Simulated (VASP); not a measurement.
# CaO (Fm-3m) in VASP: settings compared

The runs below take CaO through single point, with LDA, r2SCAN.

Program: VASP 6.6.1. These are calculated values, not measurements. Logs are shortened: lines on timing, memory, paths and dates and some standing lists are left out, and cuts for length are marked.

## 1. The cell of the first run

It takes space group Fm-3m (No. 225, cubic). Conventional cell: a = 4.795 Å, b = 4.795 Å, c = 4.795 Å, α = 90.00°, β = 90.00°, γ = 90.00°. Within 3.2 Å of Ca (site symmetry m-3m) lie 6 O at 2.40 Å. O (site symmetry m-3m) has 6 Ca at 2.40 Å within 3.2 Å.

## 2. Single point, LDA

The input, INCAR:

```
SYSTEM = CaO
PREC = Accurate
ENCUT = 600
EDIFF = 1E-6
ISMEAR = 0
SIGMA = 0.01
LREAL = .FALSE.
LASPH = .TRUE.
NELM = 120
ALGO = Normal
ISIF = 2
LWAVE = .FALSE.
LCHARG = .FALSE.
GGA = CA
NBANDS = 15
GGA_COMPAT = .FALSE.
```

The input, KPOINTS:

```
regular mesh
0
G
  4 4 4
  0 0 0
```

The input, POSCAR:

```
CaO
1.0
    0.0000000000      2.3975501188      2.3975501188
    2.3975501188      0.0000000000      2.3975501188
    2.3975501188      2.3975501188      0.0000000000
Ca O
1 1
Direct
    0.0000000000      0.0000000000      0.0000000000
    0.5000000000      0.5000000000      0.5000000000
```

Potentials or basis: VASP PAW LDA potentials, release 64 (Ca_sv, O).

Started as:

```bash
$ cat potpaw_LDA.64/Ca_sv/POTCAR potpaw_LDA.64/O/POTCAR > POTCAR
$ mpirun -np 1 vasp_std > vasp.out
```

OUTCAR:

```text
SYSTEM = CaO
   PREC = Accurate
   ENCUT = 600
   EDIFF = 1E-6
   ISMEAR = 0
   LREAL = .FALSE.
   LASPH = .TRUE.
   NELM = 120
   ISIF = 2
   GGA = CA

 ion  position               nearest neighbor table
   1  0.000  0.000  0.000-   2 2.40   2 2.40   2 2.40   2 2.40   2 2.40   2 2.40
   2  0.500  0.500  0.500-   1 2.40   1 2.40   1 2.40   1 2.40   1 2.40   1 2.40

  LATTYP: Found a face centered cubic cell.
 ALAT       =     4.7951002376

  Lattice vectors:

 A1 = (   0.0000000000,   2.3975501188,   2.3975501188)
 A2 = (   2.3975501188,   0.0000000000,   2.3975501188)
 A3 = (   2.3975501188,   2.3975501188,   0.0000000000)

Analysis of symmetry for initial positions (statically):
=====================================================================
 Subroutine PRICEL returns:
 Original cell was already a primitive cell.

 Routine SETGRP: Setting up the symmetry group for a
 face centered cubic supercell.

 Subroutine GETGRP returns: Found 48 space group operations
 (whereof 48 operations were pure point group operations)
 out of a pool of 48 trial point group operations.

The static configuration has the point symmetry O_h .

Analysis of symmetry for dynamics (positions and initial velocities):
=====================================================================
 Subroutine PRICEL returns:
 Original cell was already a primitive cell.

 Routine SETGRP: Setting up the symmetry group for a
 face centered cubic supercell.

 Subroutine GETGRP returns: Found 48 space group operations
 (whereof 48 operations were pure point group operations)
 out of a pool of 48 trial point group operations.

The dynamic configuration has the point symmetry O_h .

 Subroutine INISYM returns: Found 48 space group operations
 (whereof 48 operations are pure point group operations),
 and found     1 'primitive' translations

----------------------------------------------------------------------------------------

                                     Primitive cell

  volume of cell :      27.5634

  direct lattice vectors                    reciprocal lattice vectors
     0.000000000  2.397550119  2.397550119    -0.208546214  0.208546214  0.208546214
     2.397550119  0.000000000  2.397550119     0.208546214 -0.208546214  0.208546214
     2.397550119  2.397550119  0.000000000     0.208546214  0.208546214 -0.208546214

  length of vectors
     3.390647894  3.390647894  3.390647894     0.361212638  0.361212638  0.361212638

  position of ions in fractional coordinates (direct lattice)
     0.000000000  0.000000000  0.000000000
     0.500000000  0.500000000  0.500000000
[... 71 lines left out ...]
   NELECT =      16.0000    total number of electrons
   NUPDOWN=      -1.0000    fix difference up-down
   EMIN   =  10.00;   EMAX   =-10.00  energy-range for DOS
   EFERMI =   0.00;   METHOD = LEGACY
   ISMEAR =     0;   SIGMA  =   0.01  broadening in eV -4-tet -1-fermi 0-gaus
   EFERMI_NEDOS =   21; number of points for ismear=-14 and -15
   IALGO  =     38    algorithm
   IMIX   =      4    mixing-type and parameters
     AMIX     =   0.40;   BMIX     =  1.00
     AMIX_MAG =   1.60;   BMIX_MAG =  1.00
  volume/ion in A,a.u.               =      13.78        93.00
  Fermi-wavevector in a.u.,A,eV,Ry     =   1.365643  2.580691 25.374598  1.864980
  Thomas-Fermi vector in A             =   2.491853
   LORBIT       =      0    0 simple, 1 ext, 2 COOP (PROOUT), +10 PAW based schemes
   GGA     = CA    functional components
   LHFCALC =     F    Hartree Fock is set to
   AEXX    =    0.0000 exact exchange contribution
   IVDW    =     0    specifies the selected vdW correction
   LEPSILON=     F    determine dielectric tensor
   LRPA    =     F    only Hartree local field effects (RPA)
 non-spin polarized calculation
 Gauss-broadening in eV      SIGMA  =   0.01
  energy-cutoff  :      600.00
  volume of cell :       27.56
 maximum number of plane-waves:       941
   NGX = 13   NGY = 13   NGZ = 13

 number of electron      15.9999997 magnetization

 Free energy of the ion-electron system (eV)
  ---------------------------------------------------
  ext. energy  EPLUGINS =         0.00000000
  ---------------------------------------------------
  free energy    TOTEN  =       -14.19706250 eV

  energy without entropy =      -14.19706250  energy(sigma->0) =      -14.19706250

 E-fermi :   2.2353     XC(G=0): -11.0632

 val. band max:        2.0611558286   @ k =   0.0000   0.0000   0.0000
 cond. band min:       5.5094369342   @ k =   0.5000   0.5000   0.0000
 fundamental gap:      3.4482811056
 Fermi energy:         2.2352624003

 k-point     1 :       0.0000    0.0000    0.0000
  band No.  band energies     occupation
      1     -34.9805      2.00000
      2     -16.0226      2.00000
      3     -16.0226      2.00000
      4     -16.0226      2.00000
      5     -13.1609      2.00000
      6       2.0612      2.00000
      7       2.0612      2.00000
      8       2.0612      2.00000
      9       6.6762      0.00000
     10       8.1787      0.00000
     11       8.1787      0.00000
     12       8.1787      0.00000
     13       9.7518      0.00000
     14       9.7518      0.00000
[... 113 lines left out ...]
      2     -16.4846      2.00000
      3     -16.4775      2.00000
      4     -16.4775      2.00000
      5     -12.4869      2.00000
      6       0.7320      2.00000
      7       0.9841      2.00000
      8       0.9841      2.00000
      9       8.2699      0.00000
     10       8.2699      0.00000
     11      10.4764      0.00000
     12      11.6442      0.00000
     13      12.0827      0.00000
     14      15.7404      0.00000
     15      16.1550      0.00000

------------------------ aborting loop because EDIFF is reached ----------------------------------------

  FORCE on cell =-STRESS in cart. coord.  units (eV):
  Direction    XX          YY          ZZ          XY          YZ          ZX
  --------------------------------------------------------------------------------------
  -------------------------------------------------------------------------------------
  Total       -0.9557339     -0.9557339     -0.9557339     -0.0000000      0.0000000      0.0000000
  in kB      -55.5538913    -55.5538913    -55.5538913     -0.0000000      0.0000000      0.0000000
  external PRESSURE =     -55.5538913 kB  Pullay stress =       0.0000000 kB

 VOLUME and BASIS-vectors are now :
 -----------------------------------------------------------------------------
  energy-cutoff  :      600.00
  volume of cell :       27.56
      direct lattice vectors                 reciprocal lattice vectors
     0.000000000  2.397550119  2.397550119    -0.208546214  0.208546214  0.208546214
     2.397550119  0.000000000  2.397550119     0.208546214 -0.208546214  0.208546214
     2.397550119  2.397550119  0.000000000     0.208546214  0.208546214 -0.208546214

 POSITION                                       TOTAL-FORCE (eV/Angst)
 -----------------------------------------------------------------------------------
      0.00000      0.00000      0.00000         0.000000     -0.000000     -0.000000
      2.39755      2.39755      2.39755        -0.000000      0.000000      0.000000
 -----------------------------------------------------------------------------------
    total drift:                                0.000000      0.000000      0.000000

  FREE ENERGIE OF THE ION-ELECTRON SYSTEM (eV)
  ---------------------------------------------------
  free  energy   TOTEN  =       -14.1970625005 eV

  energy  without entropy=      -14.1970625005  energy(sigma->0) =      -14.19706250
```

OSZICAR:

```text
N       E                     dE             d eps       ncg     rms          rms(c)
DAV:   1     0.136165567277E+03    0.13617E+03   -0.91172E+03   240   0.120E+03
DAV:   2    -0.101227548306E+02   -0.14629E+03   -0.13802E+03   289   0.307E+02
DAV:   3    -0.157852665994E+02   -0.56625E+01   -0.56154E+01   303   0.630E+01
DAV:   4    -0.159016120708E+02   -0.11635E+00   -0.11626E+00   330   0.832E+00
DAV:   5    -0.159024913040E+02   -0.87923E-03   -0.87923E-03   289   0.767E-01    0.843E+00
DAV:   6    -0.143494179312E+02    0.15531E+01   -0.48524E+00   262   0.213E+01    0.370E+00
DAV:   7    -0.142329393288E+02    0.11648E+00   -0.41388E-01   268   0.670E+00    0.182E+00
DAV:   8    -0.141981140870E+02    0.34825E-01   -0.82901E-02   296   0.296E+00    0.394E-01
DAV:   9    -0.141969558135E+02    0.11583E-02   -0.42266E-03   248   0.521E-01    0.989E-02
DAV:  10    -0.141970750658E+02   -0.11925E-03   -0.23398E-04   299   0.153E-01    0.346E-02
DAV:  11    -0.141970628181E+02    0.12248E-04   -0.16130E-05   331   0.486E-02    0.663E-03
DAV:  12    -0.141970625005E+02    0.31759E-06   -0.33914E-06   296   0.162E-02
   1 F= -.14197063E+02 E0= -.14197063E+02  d E =-.594588-135
```

stdout:

```text
POSCAR found type information on POSCAR CaO
 POSCAR found :  2 types and       2 ions
 scaLAPACK will be used
 LDA part: xc-table for (Slater(with rela. corr.)+CA(PZ))
 , standard interpolation
 POSCAR, INCAR and KPOINTS ok, starting setup
 FFT: planning ... GRIDC
 FFT: planning ... GRID_SOFT
 FFT: planning ... GRID
 WAVECAR not read
 entering main loop
```

Run time: 4.4 s. Hardware: 1 thread of Intel Xeon 8481C, shared host; peak memory 0.14 GiB.

What came out:

* Free energy: -14.1971 eV
* Pressure: -5.6 GPa
* Band gap on the k mesh: 3.45 eV (least direct gap 3.82 eV)

Levels at points of the mesh, in eV from the valence-band top:
| k point | band 5 | band 6 | band 7 | band 8 | band 9 | band 10 | band 11 | band 12 |
| --- | --- | --- | --- | --- | --- | --- | --- | --- |
| (0.00, 0.00, 0.00) | -15.22 | 0.00 | 0.00 | 0.00 | 4.62 | 6.12 | 6.12 | 6.12 |
| (0.50, 0.00, 0.00) | -13.94 | -2.73 | -1.25 | -1.25 | 6.98 | 8.34 | 8.34 | 8.36 |
| (0.50, 0.50, 0.00) | -14.97 | -1.31 | -0.38 | -0.38 | 3.45 | 8.06 | 8.91 | 9.58 |

Caveat: the k points lie up to 0.57 Å⁻¹ apart. A k mesh can miss the band edges.

## 3. Single point, r2SCAN

POSCAR is that of step 2.

The input, INCAR.step1:

```
PREC = Accurate ; ENCUT = 660
ISMEAR = 0 ; SIGMA = 0.01
LREAL = False ; LASPH = True
NELM = 120 ; NBANDS = 15
GGA = PE ; ALGO = Normal
EDIFF = 1E-5 ; LWAVE = True
LCHARG = False ; GGA_COMPAT = False
```

The input, INCAR.step2:

```
PREC = Accurate ; ENCUT = 660
EDIFF = 1E-6 ; ISMEAR = 0
SIGMA = 0.01 ; LREAL = False
LASPH = True ; NELM = 120
ALGO = Normal ; ISIF = 2
LWAVE = False ; LCHARG = False
METAGGA = R2SCAN ; LMIXTAU = True
NBANDS = 15 ; ISTART = 1
GGA_COMPAT = False
```

The input, KPOINTS:

```
regular mesh
0
Gamma
  4 4 4
```

Potentials or basis: VASP PAW PBE potentials, release 64 (Ca_sv, O).

Started as:

```bash
$ cat potpaw_PBE.64/Ca_sv/POTCAR potpaw_PBE.64/O/POTCAR > POTCAR
$ cp INCAR.step1 INCAR
$ mpirun -np 1 vasp_std > vasp.out
$ cp INCAR.step2 INCAR
$ mpirun -np 1 vasp_std > vasp.out
```

OUTCAR:

```text
PREC = Accurate
   ENCUT = 660
   EDIFF = 1E-6
   ISMEAR = 0
   LREAL = False
   LASPH = True
   NELM = 120
   ISIF = 2
   METAGGA = R2SCAN
   ISTART = 1

 ion  position               nearest neighbor table
   1  0.000  0.000  0.000-   2 2.40   2 2.40   2 2.40   2 2.40   2 2.40   2 2.40
   2  0.500  0.500  0.500-   1 2.40   1 2.40   1 2.40   1 2.40   1 2.40   1 2.40

  LATTYP: Found a face centered cubic cell.
 ALAT       =     4.7951002376

  Lattice vectors:

 A1 = (   0.0000000000,   2.3975501188,   2.3975501188)
 A2 = (   2.3975501188,   0.0000000000,   2.3975501188)
 A3 = (   2.3975501188,   2.3975501188,   0.0000000000)

Analysis of symmetry for initial positions (statically):
=====================================================================
 Subroutine PRICEL returns:
 Original cell was already a primitive cell.

 Routine SETGRP: Setting up the symmetry group for a
 face centered cubic supercell.

 Subroutine GETGRP returns: Found 48 space group operations
 (whereof 48 operations were pure point group operations)
 out of a pool of 48 trial point group operations.

The static configuration has the point symmetry O_h .

Analysis of symmetry for dynamics (positions and initial velocities):
=====================================================================
 Subroutine PRICEL returns:
 Original cell was already a primitive cell.

 Routine SETGRP: Setting up the symmetry group for a
 face centered cubic supercell.

 Subroutine GETGRP returns: Found 48 space group operations
 (whereof 48 operations were pure point group operations)
 out of a pool of 48 trial point group operations.

The dynamic configuration has the point symmetry O_h .

 Subroutine INISYM returns: Found 48 space group operations
 (whereof 48 operations are pure point group operations),
 and found     1 'primitive' translations

----------------------------------------------------------------------------------------

                                     Primitive cell

  volume of cell :      27.5634

[... 101 lines left out ...]
   LRPA    =     F    only Hartree local field effects (RPA)
 non-spin polarized calculation
 Gauss-broadening in eV      SIGMA  =   0.01
  energy-cutoff  :      660.00
  volume of cell :       27.56
 maximum number of plane-waves:      1068
   NGX = 15   NGY = 15   NGZ = 15

 number of electron      15.9999997 magnetization

 Free energy of the ion-electron system (eV)
  ---------------------------------------------------
  ext. energy  EPLUGINS =         0.00000000
  ---------------------------------------------------
  free energy    TOTEN  =       -19.45524185 eV

  energy without entropy =      -19.45524185  energy(sigma->0) =      -19.45524185

 E-fermi :   2.2188     XC(G=0): -11.1105

 val. band max:        2.0577414167   @ k =   0.0000   0.0000   0.0000
 cond. band min:       6.2411547672   @ k =   0.5000   0.5000   0.0000
 fundamental gap:      4.1834133505
 Fermi energy:         2.2188385196

 k-point     1 :       0.0000    0.0000    0.0000
  band No.  band energies     occupation
      1     -36.9739      2.00000
      2     -16.8608      2.00000
      3     -16.8608      2.00000
      4     -16.8608      2.00000
      5     -14.4288      2.00000
      6       2.0577      2.00000
      7       2.0577      2.00000
      8       2.0577      2.00000
      9       7.5425      0.00000
     10       8.9246      0.00000
     11       8.9246      0.00000
     12       8.9246      0.00000
     13      10.5318      0.00000
     14      10.5318      0.00000
[... 113 lines left out ...]
      2     -17.3520      2.00000
      3     -17.2835      2.00000
      4     -17.2835      2.00000
      5     -13.7540      2.00000
      6       0.7637      2.00000
      7       1.0141      2.00000
      8       1.0141      2.00000
      9       9.0064      0.00000
     10       9.0064      0.00000
     11      11.2054      0.00000
     12      12.3427      0.00000
     13      12.8504      0.00000
     14      17.1416      0.00000
     15      17.2029      0.00000

------------------------ aborting loop because EDIFF is reached ----------------------------------------

  FORCE on cell =-STRESS in cart. coord.  units (eV):
  Direction    XX          YY          ZZ          XY          YZ          ZX
  --------------------------------------------------------------------------------------
  -------------------------------------------------------------------------------------
  Total        0.1587027      0.1587027      0.1587027     -0.0000000      0.0000000      0.0000000
  in kB        9.2249020      9.2249020      9.2249020     -0.0000000      0.0000000      0.0000000
  external PRESSURE =       9.2249020 kB  Pullay stress =       0.0000000 kB

 VOLUME and BASIS-vectors are now :
 -----------------------------------------------------------------------------
  energy-cutoff  :      660.00
  volume of cell :       27.56
      direct lattice vectors                 reciprocal lattice vectors
     0.000000000  2.397550119  2.397550119    -0.208546214  0.208546214  0.208546214
     2.397550119  0.000000000  2.397550119     0.208546214 -0.208546214  0.208546214
     2.397550119  2.397550119  0.000000000     0.208546214  0.208546214 -0.208546214

 POSITION                                       TOTAL-FORCE (eV/Angst)
 -----------------------------------------------------------------------------------
      0.00000      0.00000      0.00000        -0.000000      0.000000     -0.000000
      2.39755      2.39755      2.39755         0.000000     -0.000000      0.000000
 -----------------------------------------------------------------------------------
    total drift:                                0.000000      0.000000      0.000000

  FREE ENERGIE OF THE ION-ELECTRON SYSTEM (eV)
  ---------------------------------------------------
  free  energy   TOTEN  =       -19.4552418502 eV

  energy  without entropy=      -19.4552418502  energy(sigma->0) =      -19.45524185
```

OUTCAR.step1:

```text
PREC = Accurate
   ENCUT = 660
   ISMEAR = 0
   LREAL = False
   LASPH = True
[... 346 lines left out ...]
      0.00000      0.00000      0.00000         0.000000      0.000000      0.000000
      2.39755      2.39755      2.39755        -0.000000     -0.000000     -0.000000
 -----------------------------------------------------------------------------------
    total drift:                                0.000000      0.000000      0.000000

  FREE ENERGIE OF THE ION-ELECTRON SYSTEM (eV)
  ---------------------------------------------------
  free  energy   TOTEN  =       -12.7973067678 eV

  energy  without entropy=      -12.7973067678  energy(sigma->0) =      -12.79730677
```

It took 28 s on 1 thread of Intel Xeon 8481C, shared host; peak memory 0.17 GiB.

Results:

* Free energy: -19.4552 eV
* Pressure: 0.9 GPa
* Band gap on the k mesh: 4.18 eV (least direct gap 4.56 eV)

Caveat: the k points lie up to 0.57 Å⁻¹ apart; the PAW data sets were made with another functional, which shifts forces and pressure a little.
